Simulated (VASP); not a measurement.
Runs of VASP 6.6.1 on Co. The structure is that of space group P6/mmm (No. 191), or close to it. The cells are those of the table. This isn't the form of Co at room conditions, which is hcp.

| potentials or basis | spin | cell | k mesh | cutoff (eV) | smearing | gap on the mesh (eV) | pressure (GPa) | moment (μB) |
| --- | --- | --- | --- | --- | --- | --- | --- | --- |
| VASP PAW PBE potentials, release 64 (Co) | collinear, ferromagnetic start | a = 3.963, b = 3.963, c = 2.439 Å, angles 90.0, 90.0, 120.0°, 3 atoms | 10 × 10 × 14 | 520 | fermi-dirac 0.05 eV | none | (b) | 4.92 |
| VASP PAW PBE potentials, release 64 (Co) | collinear, ferromagnetic start | a = 4.015, b = 4.015, c = 2.471 Å, angles 90.0, 90.0, 120.0°, 3 atoms | 10 × 10 × 14 | 520 | fermi-dirac 0.05 eV | none | (a) | 5.01 |
| VASP PAW PBE potentials, release 64 (Co_sv) | off | a = 3.857, b = 3.857, c = 2.364 Å, angles 90.0, 90.0, 120.0°, 3 atoms | 11 × 11 × 15 | 690 | fermi-dirac 0.1 eV | none | 9.3 | - |
| VASP PAW PBE potentials, release 64 (Co) | collinear, ferromagnetic start | a = 4.066, b = 4.066, c = 2.503 Å, angles 90.0, 90.0, 120.0°, 3 atoms | 10 × 10 × 14 | 520 | fermi-dirac 0.05 eV | none | -13.6 | 5.09 |

Alike in all rows: task single point; level PBE.

**Question.** Fill in the values left out.

**Answer.** (a) -8.0; (b) -0.8.

Caveats: the cell stands under tension (at least some runs); the cell stands under pressure (at least some runs).

A gap of «none» marks levels without a gap at the run's occupations.

The runs don't all hold the same shells in valence.

Time and hardware: 4 timed runs behind this (PBE single point; inputs of 3 atoms) needed 1.9 to 2.9 min of wall time each, on one MPI rank of Intel Xeon 8481C or Intel Xeon Platinum 8488C (Sapphire Rapids). Launch command: `mpirun -np 1 vasp_std > vasp.out`. The hosts were shared, so the times are rough.
